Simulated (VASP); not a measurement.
A run of VASP 6.6.1:

The input INCAR:

```
ALGO = Normal
EDIFF = 1E-6
ENCUT = 520
GGA = PE
ISIF = 2
ISMEAR = 0
LASPH = T
LCHARG = T
LELF = T
LREAL = F
LVHAR = T
LWAVE = F
NBANDS = 37
NELM = 80
PREC = Accurate
SIGMA = 0.1
```

The input KPOINTS:

```
k-points
0
Gamma
  4 4 4
```

Contents of POSCAR:

```
Hf5Te
1.0
    6.8038884960      0.0000000000      0.0000000000
    0.0000000000      6.8038884960      0.0000000000
    0.0000000000      0.0000000000      3.3976696305
Hf Te
5 1
Direct
    0.7454927361      0.7454927361      0.5000000000
    0.2545072639      0.2545072639      0.5000000000
    0.2545072639      0.7454927361      0.5000000000
    0.7454927361      0.2545072639      0.5000000000
    0.5000000000      0.5000000000      0.0000000000
    0.0000000000      0.0000000000      0.0000000000
```

Potentials or basis: VASP PAW PBE potentials, release 64 (Hf_pv, Te).

Run with:

```console
$ cat potpaw_PBE.64/Hf_pv/POTCAR potpaw_PBE.64/Te/POTCAR > POTCAR
$ mpirun -np 1 vasp_std > vasp.out
```

Hardware: 1 thread of Intel(R) Xeon(R) Platinum 8259CL CPU @ 2.50GHz (Skylake/Cascade Lake) (shared host).

Estimate the wall time of this run.

Run time: 110 s on 1 thread of Intel(R) Xeon(R) Platinum 8259CL CPU @ 2.50GHz (Skylake/Cascade Lake), with other jobs on the host, peak memory 0.31 GiB. Counts: scf iterations 15, k points 18.
